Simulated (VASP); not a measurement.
# KMgF3 (Pm-3m) in VASP: a series of runs

Aim: see how the results for KMgF3 move with the level of theory and the settings. Levels: PBEsol, LDA, r2SCAN. Tasks: relaxation of cell and atoms.

Program: VASP 6.6.1. These are calculated values, not measurements. Logs are shortened: lines on timing, memory, paths and dates and some standing lists are left out, and cuts for length are marked.

**1. The cell of the first run**

The structure is cubic, space group Pm-3m (No. 221). The conventional cell has a = 4.054 Å, b = 4.054 Å, c = 4.054 Å, α = 90.00°, β = 90.00°, γ = 90.00°. Within 3.8 Å of K (site symmetry m-3m) lie 12 F at 2.87 Å and 8 Mg at 3.51 Å. Within 2.7 Å of Mg (site symmetry m-3m) lie 6 F at 2.03 Å. F (site symmetry 4/mmm) has 2 Mg at 2.03 Å within 2.7 Å.

**2. Relaxation of cell and atoms, PBEsol**

Input file INCAR:

```
PREC = Accurate
ENCUT = 600
EDIFF = 1E-6
ISMEAR = -1
SIGMA = 0.02
LREAL = False
LASPH = True
NELM = 60
ALGO = Normal
ISIF = 3
LWAVE = False
LCHARG = False
GGA = PS
IBRION = 2
NSW = 80
EDIFFG = -0.005
```

Input file KPOINTS:

```
regular mesh
0
Gamma
  6 6 6
```

Input file POSCAR:

```
KMgF3
1.0
    4.0541864013      0.0000000000      0.0000000000
    0.0000000000      4.0541864013      0.0000000000
    0.0000000000      0.0000000000      4.0541864013
K Mg F
1 1 3
Direct
    0.5000000000      0.5000000000      0.5000000000
    0.0000000000      0.0000000000      0.0000000000
    0.5000000000      0.0000000000      0.0000000000
    0.0000000000      0.5000000000      0.0000000000
    0.0000000000      0.0000000000      0.5000000000
```

Potentials or basis: VASP PAW PBE potentials, release 64 (K_sv, Mg, F).

Started as:

```bash
$ cat potpaw_PBE.64/K_sv/POTCAR potpaw_PBE.64/Mg/POTCAR potpaw_PBE.64/F/POTCAR > POTCAR
$ mpirun -np 1 vasp_std > vasp.out
```

OUTCAR:

```text
PREC = Accurate
   ENCUT = 600
   EDIFF = 1E-6
   ISMEAR = -1
   LREAL = False
   LASPH = True
   NELM = 60
   ISIF = 3
   GGA = PS
   IBRION = 2
   NSW = 80
   EDIFFG = -0.005

 ion  position               nearest neighbor table
   1  0.500  0.500  0.500-   2 3.51   2 3.51   2 3.51   2 3.51   2 3.51   2 3.51   2 3.51   2 3.51

   2  0.000  0.000  0.000-   3 2.03   4 2.03   5 2.03   5 2.03   4 2.03   3 2.03   1 3.51   1 3.51
                             1 3.51   1 3.51   1 3.51   1 3.51   1 3.51   1 3.51
   3  0.500  0.000  0.000-   2 2.03   2 2.03
   4  0.000  0.500  0.000-   2 2.03   2 2.03
   5  0.000  0.000  0.500-   2 2.03   2 2.03

  LATTYP: Found a simple cubic cell.
 ALAT       =     4.0541864013

  Lattice vectors:

 A1 = (   4.0541864013,   0.0000000000,   0.0000000000)
 A2 = (   0.0000000000,   4.0541864013,   0.0000000000)
 A3 = (   0.0000000000,   0.0000000000,   4.0541864013)

Analysis of symmetry for initial positions (statically):
=====================================================================
 Subroutine PRICEL returns:
 Original cell was already a primitive cell.

 Routine SETGRP: Setting up the symmetry group for a
 simple cubic supercell.

 Subroutine GETGRP returns: Found 48 space group operations
 (whereof 48 operations were pure point group operations)
 out of a pool of 48 trial point group operations.

The static configuration has the point symmetry O_h .

Analysis of symmetry for dynamics (positions and initial velocities):
=====================================================================
 Subroutine PRICEL returns:
 Original cell was already a primitive cell.

 Routine SETGRP: Setting up the symmetry group for a
 simple cubic supercell.

 Subroutine GETGRP returns: Found 48 space group operations
 (whereof 48 operations were pure point group operations)
 out of a pool of 48 trial point group operations.

The dynamic configuration has the point symmetry O_h .

 Subroutine INISYM returns: Found 48 space group operations
 (whereof 48 operations are pure point group operations),
 and found     1 'primitive' translations

----------------------------------------------------------------------------------------

                                     Primitive cell

  volume of cell :      66.6363

  direct lattice vectors                    reciprocal lattice vectors
     4.054186401  0.000000000  0.000000000     0.246658614  0.000000000  0.000000000
     0.000000000  4.054186401  0.000000000     0.000000000  0.246658614  0.000000000
     0.000000000  0.000000000  4.054186401     0.000000000  0.000000000  0.246658614

  length of vectors
     4.054186401  4.054186401  4.054186401     0.246658614  0.246658614  0.246658614

  position of ions in fractional coordinates (direct lattice)
     0.500000000  0.500000000  0.500000000
     0.000000000  0.000000000  0.000000000
     0.500000000  0.000000000  0.000000000
     0.000000000  0.500000000  0.000000000
     0.000000000  0.000000000  0.500000000

  ion indices of the primitive-cell ions
   primitive index   ion index
                 1           1
                 2           2
                 3           3
                 4           4
                 5           5

----------------------------------------------------------------------------------------

 KPOINTS: regular mesh

Automatic generation of k-mesh.
 Grid dimensions read from file:
 generate k-points for:    6    6    6

 Generating k-lattice:

  Cartesian coordinates                     Fractional coordinates (reciprocal lattice)
     0.041109769  0.000000000  0.000000000     0.166666667  0.000000000  0.000000000
     0.000000000  0.041109769  0.000000000     0.000000000  0.166666667  0.000000000
     0.000000000  0.000000000  0.041109769     0.000000000  0.000000000  0.166666667

  Length of vectors
     0.041109769  0.041109769  0.041109769

  Shift w.r.t. Gamma in fractional coordinates (k-lattice)
     0.000000000  0.000000000  0.000000000

 Subroutine IBZKPT returns following result:
 ===========================================

 Found     20 irreducible k-points:

 Following reciprocal coordinates:
            Coordinates               Weight
  0.000000  0.000000  0.000000      1.000000
  0.166667  0.000000  0.000000      6.000000
  0.333333  0.000000  0.000000      6.000000
  0.500000  0.000000  0.000000      3.000000
  0.166667  0.166667  0.000000     12.000000
  0.333333  0.166667  0.000000     24.000000
[... 12 lines left out ...]
  0.500000  0.500000  0.333333      6.000000
  0.500000  0.500000  0.500000      1.000000
   k-points           NKPTS =     20   k-points in BZ     NKDIM =     20   number of bands    NBANDS=     20
   number of dos      NEDOS =    301   number of ions     NIONS =      5
   total plane-waves  NPLWV =  32768
   dimension x,y,z NGX =    32 NGY =   32 NGZ =   32
   dimension x,y,z NGXF=    64 NGYF=   64 NGZF=   64
   ions per type =               1   1   3
[... 63 lines left out ...]

  FORCE on cell =-STRESS in cart. coord.  units (eV):
  Direction    XX          YY          ZZ          XY          YZ          ZX
  --------------------------------------------------------------------------------------
  -------------------------------------------------------------------------------------
  Total       -1.4676893     -1.4676893     -1.4676893     -0.0000000     -0.0000000      0.0000000
  in kB      -35.2885305    -35.2885305    -35.2885305     -0.0000000     -0.0000000      0.0000000
  external PRESSURE =     -35.2885305 kB  Pullay stress =       0.0000000 kB

 VOLUME and BASIS-vectors are now :
 -----------------------------------------------------------------------------
  energy-cutoff  :      600.00
  volume of cell :       66.64
      direct lattice vectors                 reciprocal lattice vectors
     4.054186401  0.000000000  0.000000000     0.246658614  0.000000000  0.000000000
     0.000000000  4.054186401  0.000000000     0.000000000  0.246658614  0.000000000
     0.000000000  0.000000000  4.054186401     0.000000000  0.000000000  0.246658614

 POSITION                                       TOTAL-FORCE (eV/Angst)
 -----------------------------------------------------------------------------------
      2.02709      2.02709      2.02709         0.000000      0.000000      0.000000
      0.00000      0.00000      0.00000         0.000000      0.000000      0.000000
      2.02709      0.00000      0.00000         0.000000      0.000000      0.000000
      0.00000      2.02709      0.00000         0.000000      0.000000      0.000000
      0.00000      0.00000      2.02709         0.000000      0.000000      0.000000
 -----------------------------------------------------------------------------------
    total drift:                                0.000000      0.000000     -0.000000

  FREE ENERGIE OF THE ION-ELECTRON SYSTEM (eV)
  ---------------------------------------------------
  free  energy   TOTEN  =       -25.2388880372 eV
[... 26 lines left out ...]
 POSITION                                       TOTAL-FORCE (eV/Angst)
 -----------------------------------------------------------------------------------
      1.99839      1.99839      1.99839        -0.000000     -0.000000      0.000000
      0.00000      0.00000      0.00000         0.000000      0.000000      0.000000
      1.99839     -0.00000      0.00000         0.000000      0.000000      0.000000
     -0.00000      1.99839     -0.00000        -0.000000      0.000000      0.000000
      0.00000     -0.00000      1.99839         0.000000     -0.000000      0.000000
 -----------------------------------------------------------------------------------
    total drift:                                0.000000      0.000000     -0.000000

  FREE ENERGIE OF THE ION-ELECTRON SYSTEM (eV)
  ---------------------------------------------------
  free  energy   TOTEN  =       -25.2775503246 eV

  energy  without entropy=      -25.2775503245  energy(sigma->0) =      -25.27755032

--------------------------------------- Ionic step        3  -------------------------------------------

 number of electron      32.0000007 magnetization

 Free energy of the ion-electron system (eV)
  ---------------------------------------------------
  ext. energy  EPLUGINS =         0.00000000
  ---------------------------------------------------
  free energy    TOTEN  =       -25.27931804 eV

  energy without entropy =      -25.27931804  energy(sigma->0) =      -25.27931804

 E-fermi :  -1.1743     XC(G=0):  -9.9580

 val. band max:       -1.6974295008   @ k =   0.5000   0.5000   0.5000
 cond. band min:       5.4479941119   @ k =   0.0000   0.0000   0.0000
 fundamental gap:      7.1454236127
 Fermi energy:        -1.1743120079

 k-point     1 :       0.0000    0.0000    0.0000
  band No.  band energies     occupation
      1     -27.1654      2.00000
      2     -21.7154      2.00000
      3     -21.0414      2.00000
      4     -21.0414      2.00000
      5     -10.7310      2.00000
      6     -10.7310      2.00000
[... 12 lines left out ...]
     19       8.2508      0.00000
     20      10.4488      0.00000

 k-point     2 :       0.1667    0.0000    0.0000
  band No.  band energies     occupation
      1     -27.1579      2.00000
      2     -21.6847      2.00000
      3     -21.0800      2.00000
      4     -21.0392      2.00000
      5     -10.7265      2.00000
      6     -10.7162      2.00000
[... 439 lines left out ...]
 VOLUME and BASIS-vectors are now :
 -----------------------------------------------------------------------------
  energy-cutoff  :      600.00
  volume of cell :       63.16
      direct lattice vectors                 reciprocal lattice vectors
     3.982375370 -0.000000000  0.000000000     0.251106414  0.000000000 -0.000000000
    -0.000000000  3.982375370 -0.000000000     0.000000000  0.251106414  0.000000000
     0.000000000 -0.000000000  3.982375370     0.000000000  0.000000000  0.251106414

 POSITION                                       TOTAL-FORCE (eV/Angst)
 -----------------------------------------------------------------------------------
      1.99119      1.99119      1.99119        -0.000000     -0.000000      0.000000
      0.00000      0.00000      0.00000        -0.000000      0.000000      0.000000
      1.99119     -0.00000      0.00000        -0.000000      0.000000      0.000000
     -0.00000      1.99119     -0.00000         0.000000      0.000000      0.000000
      0.00000     -0.00000      1.99119         0.000000     -0.000000      0.000000
 -----------------------------------------------------------------------------------
    total drift:                                0.000000      0.000000     -0.000000

  FREE ENERGIE OF THE ION-ELECTRON SYSTEM (eV)
  ---------------------------------------------------
  free  energy   TOTEN  =       -25.2793180362 eV

  energy  without entropy=      -25.2793180362  energy(sigma->0) =      -25.27931804

 reached required accuracy - stopping structural energy minimisation
```

Wall time 49 s (1 thread of Intel Xeon Platinum 8259CL at 2.50GHz (Skylake/Cascade Lake), shared host); peak memory 0.2 GiB.

Results:

| Item | Value |
| --- | --- |
| Free energy | -25.2793 eV |
| Relaxed volume | 12.63 Å³/atom |
| Relaxed cell | a = 3.982 Å, b = 3.982 Å, c = 3.982 Å, α = 90.00°, β = 90.00°, γ = 90.00° |
| Space group after relaxing (to 0.1 Å) | Pm-3m (No. 221) |
| Energy gained by relaxing | 8.1 meV/atom |
| Ionic steps | 3 |
| Pressure after relaxing | 0.0 GPa |
| Band gap on the k mesh | 7.15 eV (least direct gap 7.47 eV) |

Step by step:
| step | energy change (eV) | largest force (eV/Å) | pressure (GPa) | volume (Å³) |
| --- | --- | --- | --- | --- |
| 1 | 0.0000 | 0.0000 | -3.53 | 66.64 |
| 2 | -0.0387 | 0.0000 | -0.80 | 63.85 |
| 3 | -0.0404 | 0.0000 | -0.02 | 63.16 |

Final structure:
```cif
data_structure
_symmetry_space_group_name_H-M 'P 1'
_symmetry_Int_Tables_number 1
_cell_length_a 3.9824
_cell_length_b 3.9824
_cell_length_c 3.9824
_cell_angle_alpha 90.000
_cell_angle_beta 90.000
_cell_angle_gamma 90.000
_cell_volume 63.16
loop_
_atom_site_label
_atom_site_type_symbol
_atom_site_fract_x
_atom_site_fract_y
_atom_site_fract_z
_atom_site_occupancy
K1 K 0.50000 0.50000 0.50000 1
Mg1 Mg 0.00000 0.00000 0.00000 1
F1 F 0.50000 0.00000 0.00000 1
F2 F 0.00000 0.50000 0.00000 1
F3 F 0.00000 0.00000 0.50000 1
```

Caveat: the PAW data sets were made with another functional, which shifts forces and pressure a little. Expect the measured gap to be larger: semilocal functionals such as PBEsol lack the derivative discontinuity.

**3. Relaxation of cell and atoms, LDA**

Input file INCAR:

```
  ALGO = Normal
  EDIFF = 1E-6
  EDIFFG = -0.005
  ENCUT = 600
  GGA = CA
  IBRION = 2
  ISIF = 3
  ISMEAR = -1
  LASPH = T
  LCHARG = F
  LREAL = F
  LWAVE = F
  NELM = 100
  NSW = 80
  PREC = Accurate
  SIGMA = 0.02
```

Input file KPOINTS:

```
k-points
0
Gamma
  6 6 6
```

POSCAR is that of step 2.

Potentials or basis: VASP PAW LDA potentials, release 64 (K_sv, Mg, F).

Started as:

```bash
$ cat potpaw_LDA.64/K_sv/POTCAR potpaw_LDA.64/Mg/POTCAR potpaw_LDA.64/F/POTCAR > POTCAR
$ mpirun -np 1 vasp_std > vasp.out
```

Run time: 54 s. Hardware: 1 thread of Intel Xeon Platinum 8259CL at 2.50GHz (Skylake/Cascade Lake), shared host; peak memory 0.18 GiB.

It converged, with:

```yaml
Free_energy: -27.1617 eV
Relaxed_volume: 11.79 Å³/atom
Relaxed_cell: a = 3.892 Å, b = 3.892 Å, c = 3.892 Å, α = 90.00°, β = 90.00°, γ = 90.00°
Space_group_after_relaxing_to_0.1_Å: Pm-3m (No. 221)
Energy_gained_by_relaxing: 44.3 meV/atom
Ionic_steps: 5
Pressure_after_relaxing: 0.0 GPa
Band_gap_on_the_k_mesh: 7.52 eV (least direct gap 7.84 eV)
```

Step by step:
| step | energy change (eV) | largest force (eV/Å) | pressure (GPa) | volume (Å³) |
| --- | --- | --- | --- | --- |
| 1 | 0.0000 | 0.0000 | -8.25 | 66.64 |
| 2 | -0.2142 | 0.0000 | -1.82 | 60.24 |
| 3 | -0.2215 | 0.0000 | -0.08 | 59.02 |
| 4 | -0.2215 | 0.0000 | 0.14 | 58.88 |
| 5 | -0.2215 | 0.0000 | 0.00 | 58.97 |

Final structure:
```xyz
5
Lattice="3.8923 0.0000 0.0000 0.0000 3.8923 0.0000 0.0000 0.0000 3.8923" Properties=species:S:1:pos:R:3 pbc="T T T"
K     1.9462    1.9462    1.9462
Mg    3.8923    3.8923    3.8923
F     1.9462    3.8923    3.8923
F     3.8923    1.9462    3.8923
F     0.0000    0.0000    1.9462
```

Levels at points of the mesh, in eV from the valence-band top:
| k point | band 14 | band 15 | band 16 | band 17 | band 18 | band 19 |
| --- | --- | --- | --- | --- | --- | --- |
| (0.00, 0.00, 0.00) | -0.32 | -0.32 | -0.32 | 7.52 | 9.87 | 9.87 |
| (0.50, 0.00, 0.00) | -0.97 | -0.59 | -0.59 | 10.25 | 10.88 | 11.05 |
| (0.50, 0.50, 0.00) | -0.97 | -0.97 | -0.03 | 11.11 | 11.79 | 12.97 |
| (0.50, 0.50, 0.50) | 0.00 | 0.00 | 0.00 | 10.46 | 10.46 | 10.46 |

**4. Relaxation of cell and atoms, r2SCAN**

POSCAR is that of step 3.

Input file INCAR.step1:

```
SYSTEM = KMgF3
PREC     = Accurate       ! precision mode
ENCUT    = 600            ! plane-wave cutoff, eV
ISMEAR   = -1             ! smearing method
SIGMA    = 0.02           ! smearing width, eV
LREAL    = .FALSE.        ! projectors in reciprocal space
LASPH    = .TRUE.         ! aspherical terms in the spheres
NELM     = 80             ! most SCF steps
GGA      = PE             ! functional
ALGO     = Normal         ! electronic algorithm
EDIFF    = 1E-4           ! SCF threshold, eV
LWAVE    = .TRUE.         ! write WAVECAR
LCHARG   = .FALSE.        ! write CHGCAR
```

Input file INCAR.step2:

```
SYSTEM = KMgF3
PREC     = Accurate       ! precision mode
ENCUT    = 600            ! plane-wave cutoff, eV
EDIFF    = 1E-6           ! SCF threshold, eV
ISMEAR   = -1             ! smearing method
SIGMA    = 0.02           ! smearing width, eV
LREAL    = .FALSE.        ! projectors in reciprocal space
LASPH    = .TRUE.         ! aspherical terms in the spheres
NELM     = 80             ! most SCF steps
ALGO     = Normal         ! electronic algorithm
ISIF     = 3              ! what is computed and relaxed
LWAVE    = .FALSE.        ! write WAVECAR
LCHARG   = .FALSE.        ! write CHGCAR
METAGGA  = R2SCAN         ! meta-GGA
LMIXTAU  = .TRUE.       
IBRION   = 2              ! ionic algorithm
NSW      = 80             ! ionic steps
EDIFFG   = -0.005         ! ionic threshold
ISTART   = 1
```

Input file KPOINTS:

```
regular mesh
0
G
  6 6 6
  0 0 0
```

Potentials or basis: VASP PAW PBE potentials, release 64 (K_sv, Mg, F).

Started as:

```bash
$ cat potpaw_PBE.64/K_sv/POTCAR potpaw_PBE.64/Mg/POTCAR potpaw_PBE.64/F/POTCAR > POTCAR
$ cp INCAR.step1 INCAR
$ mpirun -np 1 vasp_std > vasp.out
$ cp INCAR.step2 INCAR
$ mpirun -np 1 vasp_std > vasp.out
```

It took 3.2 min on 1 thread of Intel Xeon Platinum 8259CL at 2.50GHz (Skylake/Cascade Lake), shared host; peak memory 0.22 GiB.

Results (log left out):

| Item | Value |
| --- | --- |
| Free energy | -37.4390 eV |
| Relaxed volume | 12.49 Å³/atom |
| Relaxed cell | a = 3.968 Å, b = 3.968 Å, c = 3.968 Å, α = 90.00°, β = 90.00°, γ = 90.00° |
| Space group after relaxing (to 0.1 Å) | Pm-3m (No. 221) |
| Energy gained by relaxing | 12.5 meV/atom |
| Ionic steps | 3 |
| Pressure after relaxing | 0.0 GPa |
| Band gap on the k mesh | 8.36 eV (least direct gap 8.68 eV) |

Step by step:
| step | energy change (eV) | largest force (eV/Å) | pressure (GPa) | volume (Å³) |
| --- | --- | --- | --- | --- |
| 1 | 0.0000 | 0.0000 | -4.50 | 66.64 |
| 2 | -0.0609 | 0.0000 | -0.81 | 63.09 |
| 3 | -0.0625 | 0.0000 | 0.00 | 62.46 |

Final structure:
```
K Mg F
1.0
     3.96762    0.00000    0.00000
     0.00000    3.96762    0.00000
     0.00000    0.00000    3.96762
K Mg F
1 1 3
Direct
  0.50000 0.50000 0.50000
  0.00000 0.00000 0.00000
  0.50000 0.00000 0.00000
  0.00000 0.50000 0.00000
  0.00000 0.00000 0.50000
```

Levels at points of the mesh, in eV from the valence-band top:
```
           k point  band 13  band 14  band 15  band 16  band 17  band 18  band 19  band 20
(0.00, 0.00, 0.00)    -0.65    -0.32    -0.32    -0.32     8.36    10.86    10.86    13.21
(0.50, 0.00, 0.00)    -0.88    -0.88    -0.54    -0.54    11.11    11.62    11.94    13.85
(0.50, 0.50, 0.00)    -1.06    -0.91    -0.91    -0.02    11.96    12.62    13.80    13.80
(0.50, 0.50, 0.50)    -1.13     0.00     0.00     0.00    11.44    11.44    11.44    15.08
```

Caveat: the PAW data sets were made with another functional, which shifts forces and pressure a little.

**5. Summary**

| level | potentials or basis | gap on the mesh (eV) | pressure (GPa) | relaxed volume (Å³/atom) |
| --- | --- | --- | --- | --- |
| PBEsol | VASP PAW PBE potentials, release 64 (K_sv, Mg, F) | 7.15 | 0.0 | 12.63 |
| LDA | VASP PAW LDA potentials, release 64 (K_sv, Mg, F) | 7.52 | 0.0 | 11.79 |
| r2SCAN | VASP PAW PBE potentials, release 64 (K_sv, Mg, F) | 8.36 | 0.0 | 12.49 |

Alike in all rows: task relaxation of cell and atoms; no spin polarisation; cell relaxed; k mesh 6 × 6 × 6; cutoff (eV) 600; smearing fermi-dirac 0.02 eV.

Caveats: the PAW data sets were made with another functional, which shifts forces and pressure a little (at least some runs).

Total energies depend on the potentials used, so only differences within one code and one set of settings carry meaning.
